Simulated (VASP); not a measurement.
# Ba3Au (Pm-3m) in VASP: further runs

Runs on Ba3Au. Level: PBE. Tasks: single point, relaxation of cell and atoms.

All numbers are computed with VASP 6.6.1; they aren't measurements. Logs are shortened: lines on timing, memory, paths and dates and some standing lists are left out, and cuts for length are marked.

## 1. The cell of the first run

The structure is cubic, space group Pm-3m (No. 221). The conventional cell has a = 5.542 Å, b = 5.542 Å, c = 5.542 Å, α = 90.00°, β = 90.00°, γ = 90.00°. Ba (site symmetry 4/mmm) has 8 Ba at 3.92 Å and 4 Au at 3.92 Å within 5.1 Å. Au (site symmetry m-3m) has 12 Ba at 3.92 Å within 5.1 Å.

## 2. Single point, PBE

INCAR

```
SYSTEM = Ba3Au
PREC     = Accurate       ! precision mode
ENCUT    = 520            ! plane-wave cutoff, eV
EDIFF    = 1E-7           ! SCF threshold, eV
ISMEAR   = 0              ! smearing method
SIGMA    = 0.1            ! smearing width, eV
LREAL    = .False.        ! projectors in reciprocal space
LASPH    = .True.         ! aspherical terms in the spheres
NELM     = 60             ! most SCF steps
ALGO     = Fast           ! electronic algorithm
ISIF     = 2              ! what is computed and relaxed
LWAVE    = .False.        ! write WAVECAR
LCHARG   = .False.        ! write CHGCAR
GGA      = PE             ! functional
NBANDS   = 28             ! bands
```

KPOINTS

```
Automatic mesh
0
Gamma
  4 4 4
  0 0 0
```

POSCAR

```
Ba3Au
1.0
    5.5423019595      0.0000000000      0.0000000000
    0.0000000000      5.5423019595      0.0000000000
    0.0000000000      0.0000000000      5.5423019595
Ba Au
3 1
Direct
    0.0000000000      0.5000000000      0.5000000000
    0.5000000000      0.0000000000      0.5000000000
    0.5000000000      0.5000000000      0.0000000000
    0.0000000000      0.0000000000      0.0000000000
```

Potentials or basis: VASP PAW PBE potentials, release 64 (Ba_sv, Au).

On the command line:

```
cat potpaw_PBE.64/Ba_sv/POTCAR potpaw_PBE.64/Au/POTCAR > POTCAR
mpirun -np 1 vasp_std > vasp.out
```

OUTCAR:

```text
SYSTEM = Ba3Au
   PREC = Accurate
   ENCUT = 520
   EDIFF = 1E-7
   ISMEAR = 0
   LREAL = .False.
   LASPH = .True.
   NELM = 60
   ISIF = 2
   GGA = PE

 ion  position               nearest neighbor table
   1  0.000  0.500  0.500-   2 3.92   3 3.92   4 3.92   3 3.92   4 3.92   2 3.92   4 3.92   4 3.92
                             2 3.92   3 3.92   3 3.92   2 3.92
   2  0.500  0.000  0.500-   1 3.92   3 3.92   4 3.92   3 3.92   4 3.92   1 3.92   3 3.92   3 3.92
                             1 3.92   4 3.92   4 3.92   1 3.92
   3  0.500  0.500  0.000-   1 3.92   2 3.92   4 3.92   1 3.92   2 3.92   2 3.92   4 3.92   2 3.92
                             1 3.92   4 3.92   1 3.92   4 3.92
   4  0.000  0.000  0.000-   1 3.92   2 3.92   3 3.92   1 3.92   2 3.92   1 3.92   3 3.92   1 3.92
                             2 3.92   3 3.92   2 3.92   3 3.92

  LATTYP: Found a simple cubic cell.
 ALAT       =     5.5423019595

  Lattice vectors:

 A1 = (   5.5423019595,   0.0000000000,   0.0000000000)
 A2 = (   0.0000000000,   5.5423019595,   0.0000000000)
 A3 = (   0.0000000000,   0.0000000000,   5.5423019595)

Analysis of symmetry for initial positions (statically):
=====================================================================
 Subroutine PRICEL returns:
 Original cell was already a primitive cell.

 Routine SETGRP: Setting up the symmetry group for a
 simple cubic supercell.

 Subroutine GETGRP returns: Found 48 space group operations
 (whereof 48 operations were pure point group operations)
 out of a pool of 48 trial point group operations.

The static configuration has the point symmetry O_h .

Analysis of symmetry for dynamics (positions and initial velocities):
=====================================================================
 Subroutine PRICEL returns:
 Original cell was already a primitive cell.

 Routine SETGRP: Setting up the symmetry group for a
 simple cubic supercell.

 Subroutine GETGRP returns: Found 48 space group operations
 (whereof 48 operations were pure point group operations)
 out of a pool of 48 trial point group operations.

The dynamic configuration has the point symmetry O_h .

 Subroutine INISYM returns: Found 48 space group operations
 (whereof 48 operations are pure point group operations),
 and found     1 'primitive' translations

----------------------------------------------------------------------------------------

                                     Primitive cell

  volume of cell :     170.2435

  direct lattice vectors                    reciprocal lattice vectors
     5.542301959  0.000000000  0.000000000     0.180430443  0.000000000  0.000000000
     0.000000000  5.542301959  0.000000000     0.000000000  0.180430443  0.000000000
     0.000000000  0.000000000  5.542301959     0.000000000  0.000000000  0.180430443

  length of vectors
     5.542301959  5.542301959  5.542301959     0.180430443  0.180430443  0.180430443

  position of ions in fractional coordinates (direct lattice)
     0.000000000  0.500000000  0.500000000
     0.500000000  0.000000000  0.500000000
     0.500000000  0.500000000  0.000000000
     0.000000000  0.000000000  0.000000000

  ion indices of the primitive-cell ions
   primitive index   ion index
                 1           1
                 2           2
                 3           3
                 4           4

----------------------------------------------------------------------------------------

 KPOINTS: Automatic mesh

Automatic generation of k-mesh.
 Grid dimensions read from file:
 generate k-points for:    4    4    4

 Generating k-lattice:

  Cartesian coordinates                     Fractional coordinates (reciprocal lattice)
     0.045107611  0.000000000  0.000000000     0.250000000  0.000000000  0.000000000
     0.000000000  0.045107611  0.000000000     0.000000000  0.250000000  0.000000000
     0.000000000  0.000000000  0.045107611     0.000000000  0.000000000  0.250000000

  Length of vectors
     0.045107611  0.045107611  0.045107611

  Shift w.r.t. Gamma in fractional coordinates (k-lattice)
     0.000000000  0.000000000  0.000000000

 Subroutine IBZKPT returns following result:
 ===========================================

 Found     10 irreducible k-points:

 Following reciprocal coordinates:
            Coordinates               Weight
  0.000000  0.000000  0.000000      1.000000
  0.250000  0.000000  0.000000      6.000000
  0.500000  0.000000  0.000000      3.000000
  0.250000  0.250000  0.000000     12.000000
  0.500000  0.250000  0.000000     12.000000
  0.500000  0.500000  0.000000      3.000000
  0.250000  0.250000  0.250000      8.000000
  0.500000  0.250000  0.250000     12.000000
  0.500000  0.500000  0.250000      6.000000
  0.500000  0.500000  0.500000      1.000000
   k-points           NKPTS =     10   k-points in BZ     NKDIM =     10   number of bands    NBANDS=     28
   number of dos      NEDOS =    301   number of ions     NIONS =      4
   total plane-waves  NPLWV =  74088
   dimension x,y,z NGX =    42 NGY =   42 NGZ =   42
   dimension x,y,z NGXF=    84 NGYF=   84 NGZF=   84
   ions per type =               3   1
   NGX,Y,Z   is equivalent  to a cutoff of  12.60, 12.60, 12.60 a.u.
   NGXF,Y,Z  is equivalent  to a cutoff of  25.20, 25.20, 25.20 a.u.
 SYSTEM =  Ba3Au
   PREC   = accura    normal or accurate (medium, high low for compatibility)
   ISTART =      0    job   : 0-new  1-cont  2-samecut
   ICHARG =      2    charge: 1-file 2-atom 10-const
   ISPIN  =      1    spin polarized calculation?
   LNONCOLLINEAR =      F non collinear calculations
   LSORBIT =      F    spin-orbit coupling
   LASPH  =      T    aspherical Exc in radial PAW
   ENCUT  =  520.0 eV  38.22 Ry    6.18 a.u.  10.31 10.31 10.31*2*pi/ulx,y,z
   NELM   =     60;   NELMIN=  2; NELMDL= -5     # of ELM steps
   EDIFF  = 0.1E-06   stopping-criterion for ELM
   LREAL  =      F    real-space projection
   EDIFFG = 0.1E-05   stopping-criterion for IOM
   NSW    =      0    number of steps for IOM
   IBRION =     -1    ionic relax: 0-MD 1-quasi-New 2-CG
   NFREE  =      0    steps in history (QN), initial steepest desc. (CG)
   ISIF   =      2    stress and relaxation
   ISYM   =      2    0-nonsym 1-usesym 2-fastsym
   POTIM  = 0.5000    time-step for ionic-motion
   TEBEG  =    0.0;   TEEND  =   0.0 temperature during run
   PSTRESS=    0.0 pullay stress
   NELECT =      41.0000    total number of electrons
   NUPDOWN=      -1.0000    fix difference up-down
   EMIN   =  10.00;   EMAX   =-10.00  energy-range for DOS
   EFERMI =   0.00;   METHOD = LEGACY
   ISMEAR =     0;   SIGMA  =   0.10  broadening in eV -4-tet -1-fermi 0-gaus
   EFERMI_NEDOS =   21; number of points for ismear=-14 and -15
   IALGO  =     68    algorithm
   IMIX   =      4    mixing-type and parameters
     AMIX     =   0.40;   BMIX     =  1.00
     AMIX_MAG =   1.60;   BMIX_MAG =  1.00
  volume/ion in A,a.u.               =      42.56       287.21
  Fermi-wavevector in a.u.,A,eV,Ry     =   1.018543  1.924767 14.115083  1.037429
  Thomas-Fermi vector in A             =   2.152006
   LORBIT       =      0    0 simple, 1 ext, 2 COOP (PROOUT), +10 PAW based schemes
   GGA     = PE    functional components
   LHFCALC =     F    Hartree Fock is set to
   AEXX    =    0.0000 exact exchange contribution
   IVDW    =     0    specifies the selected vdW correction
   LEPSILON=     F    determine dielectric tensor
   LRPA    =     F    only Hartree local field effects (RPA)
 non-spin polarized calculation
 RMM-DIIS sequential band-by-band and
 Gauss-broadening in eV      SIGMA  =   0.10
  energy-cutoff  :      520.00
  volume of cell :      170.24
 maximum number of plane-waves:      4632
 NGX is ok and might be reduce to    42

 number of electron      40.9999999 magnetization

 Free energy of the ion-electron system (eV)
  ---------------------------------------------------
  ext. energy  EPLUGINS =         0.00000000
  ---------------------------------------------------
  free energy    TOTEN  =        -9.26832808 eV

  energy without entropy =       -9.24834310  energy(sigma->0) =       -9.25833559

 E-fermi :   3.0822     XC(G=0):  -8.5883

 val. band max:        3.0510806865   @ k =   0.5000   0.5000   0.0000
 cond. band min:       3.1770150958   @ k =   0.5000   0.2500   0.2500
 fundamental gap:      0.1259344093
 Fermi energy:         3.0822044245

 k-point     1 :       0.0000    0.0000    0.0000
  band No.  band energies     occupation
      1     -25.7634      2.00000
      2     -25.5676      2.00000
      3     -25.5676      2.00000
      4     -11.3755      2.00000
      5     -11.3755      2.00000
      6     -11.3755      2.00000
[... 20 lines left out ...]
     27       5.4811      0.00000
     28       6.7260      0.00000

 k-point     2 :       0.2500    0.0000    0.0000
  band No.  band energies     occupation
      1     -25.7387      2.00000
      2     -25.5928      2.00000
      3     -25.5673      2.00000
      4     -11.3061      2.00000
      5     -11.3061      2.00000
      6     -11.2663      2.00000
[... 20 lines left out ...]
     27       4.9538      0.00000
     28       6.3073      0.00000

 k-point     3 :       0.5000    0.0000    0.0000
  band No.  band energies     occupation
      1     -25.6986      2.00000
      2     -25.6334      2.00000
      3     -25.5669      2.00000
      4     -11.2104      2.00000
      5     -11.2104      2.00000
      6     -10.9881      2.00000
[... 20 lines left out ...]
     27       5.2106      0.00000
     28       5.4076      0.00000

 k-point     4 :       0.2500    0.2500    0.0000
  band No.  band energies     occupation
      1     -25.7167      2.00000
      2     -25.6002      2.00000
      3     -25.5816      2.00000
      4     -11.3641      2.00000
      5     -11.2316      2.00000
      6     -11.0885      2.00000
[... 144 lines left out ...]
     27       4.6979      0.00000
     28       5.9471      0.00000

 k-point     9 :       0.5000    0.5000    0.2500
  band No.  band energies     occupation
      1     -25.6322      2.00000
      2     -25.6320      2.00000
      3     -25.6320      2.00000
      4     -11.5955      2.00000
      5     -11.2857      2.00000
      6     -11.1614      2.00000
[... 20 lines left out ...]
     27       4.9284      0.00000
     28       5.3021      0.00000

 k-point    10 :       0.5000    0.5000    0.5000
  band No.  band energies     occupation
      1     -25.6315      2.00000
      2     -25.6315      2.00000
      3     -25.6315      2.00000
      4     -11.7390      2.00000
      5     -11.2793      2.00000
      6     -11.2793      2.00000
[... 20 lines left out ...]
     27       4.9284      0.00000
     28       5.5590      0.00000

------------------------ aborting loop because EDIFF is reached ----------------------------------------

  FORCE on cell =-STRESS in cart. coord.  units (eV):
  Direction    XX          YY          ZZ          XY          YZ          ZX
  --------------------------------------------------------------------------------------
  -------------------------------------------------------------------------------------
  Total        0.4475467      0.4475467      0.4475467     -0.0000000      0.0000000     -0.0000000
  in kB        4.2119029      4.2119029      4.2119029     -0.0000000      0.0000000     -0.0000000
  external PRESSURE =       4.2119029 kB  Pullay stress =       0.0000000 kB

 VOLUME and BASIS-vectors are now :
 -----------------------------------------------------------------------------
  energy-cutoff  :      520.00
  volume of cell :      170.24
      direct lattice vectors                 reciprocal lattice vectors
     5.542301959  0.000000000  0.000000000     0.180430443  0.000000000  0.000000000
     0.000000000  5.542301959  0.000000000     0.000000000  0.180430443  0.000000000
     0.000000000  0.000000000  5.542301959     0.000000000  0.000000000  0.180430443

 POSITION                                       TOTAL-FORCE (eV/Angst)
 -----------------------------------------------------------------------------------
      0.00000      2.77115      2.77115         0.000000      0.000000      0.000000
      2.77115      0.00000      2.77115         0.000000      0.000000      0.000000
      2.77115      2.77115      0.00000         0.000000      0.000000      0.000000
      0.00000      0.00000      0.00000         0.000000      0.000000      0.000000
 -----------------------------------------------------------------------------------
    total drift:                               -0.000000     -0.000000     -0.000000

  FREE ENERGIE OF THE ION-ELECTRON SYSTEM (eV)
  ---------------------------------------------------
  free  energy   TOTEN  =        -9.2683280782 eV

  energy  without entropy=       -9.2483430955  energy(sigma->0) =       -9.25833559
```

Run time: 33 s. Hardware: 1 thread of Intel Xeon 6975P-C (Granite Rapids), shared host; peak memory 0.27 GiB.

Results:

```
Free energy            : -9.2683 eV
Pressure               : 0.4 GPa
Band gap on the k mesh : zero (an odd number of electrons rules out a gap without spin polarisation)
```

Levels at points of the mesh, in eV from the Fermi level:
```
           k point  band 17  band 18  band 19  band 20  band 21  band 22  band 23  band 24
(0.00, 0.00, 0.00)    -3.59    -3.59    -1.99     0.14     0.14     0.14     0.29     0.29
(0.50, 0.00, 0.00)    -3.47    -3.14    -1.58    -0.67     0.26     0.38     0.38     1.52
(0.50, 0.50, 0.00)    -3.40    -3.04    -0.56    -0.56    -0.03     0.42     0.75     0.75
(0.50, 0.50, 0.50)    -3.44    -3.44    -0.37    -0.37    -0.37     1.27     1.27     1.27
```

Caveat: spin-orbit coupling is left out, which moves the levels of the heavy elements.

(Continued in part 2 of 2.)

The gap in the log of VASP goes by the Fermi energy; the results here count the filled bands.